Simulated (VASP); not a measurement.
# VN2: single point with PBE

VN2:

```
CELL_PARAMETERS angstrom
-2.15075 2.15075 2.49135
2.15075 -2.15075 2.49135
2.15075 2.15075 -2.49135
ATOMIC_POSITIONS crystal
V 0.25000 0.25000 0.00000
V 0.75000 0.75000 0.00000
N 0.11510 0.61510 0.73020
N 0.61510 0.88490 0.50000
N 0.88490 0.38490 0.26980
N 0.38490 0.11510 0.50000
```

```json
{
 "Program": "VASP 6.6.1",
 "Task": "single point",
 "Functional": "PBE",
 "Potentials or basis": "VASP PAW PBE potentials, release 64 (V_sv, N)",
 "Cutoff": "520 eV",
 "k mesh": "8 × 8 × 8, shifted",
 "Occupations": "gaussian, width 0.1 eV",
 "Spin": "no spin polarisation",
 "Dipole correction": "no",
 "Further INCAR settings": "ALGO = Normal; EDIFF = 1e-06; NBANDS = 32"
}
```

```yaml
Pressure: -0.3 GPa
Largest_force: 0.366 eV/Å
Band_gap_on_the_k_mesh: zero (band 23 reaches 11.59 eV, above the bottom of band 24 at 11.35 eV)
```

Forces in eV/Å, atoms in the order of the input:
```
V    0.000  0.000  0.000
V    0.000  0.000  0.000
N   -0.259 -0.259  0.000
N    0.259 -0.259  0.000
N    0.259  0.259  0.000
N   -0.259  0.259  0.000
```

Stress tensor (GPa, compression positive):
```
 0.17  0.00  0.00
 0.00  0.17  0.00
 0.00  0.00 -1.17
```

Levels at points of the mesh, in eV from the Fermi level:
| k point | band 19 | band 20 | band 21 | band 22 | band 23 | band 24 | band 25 | band 26 | band 27 | band 28 |
| --- | --- | --- | --- | --- | --- | --- | --- | --- | --- | --- |
| (0.06, 0.06, 0.06) | -3.72 | -3.01 | -2.76 | -2.47 | -2.33 | 0.63 | 0.89 | 1.03 | 1.07 | 2.08 |

Wall time 46 s on 1 thread of Intel(R) Xeon(R) 6975P-C (Granite Rapids) (shared host), peak memory 0.2 GiB.

Caveat: the run has no spin polarisation. With open d or f shells a metallic result of PBE can be an artefact of self-interaction; +U or a hybrid may open a gap.
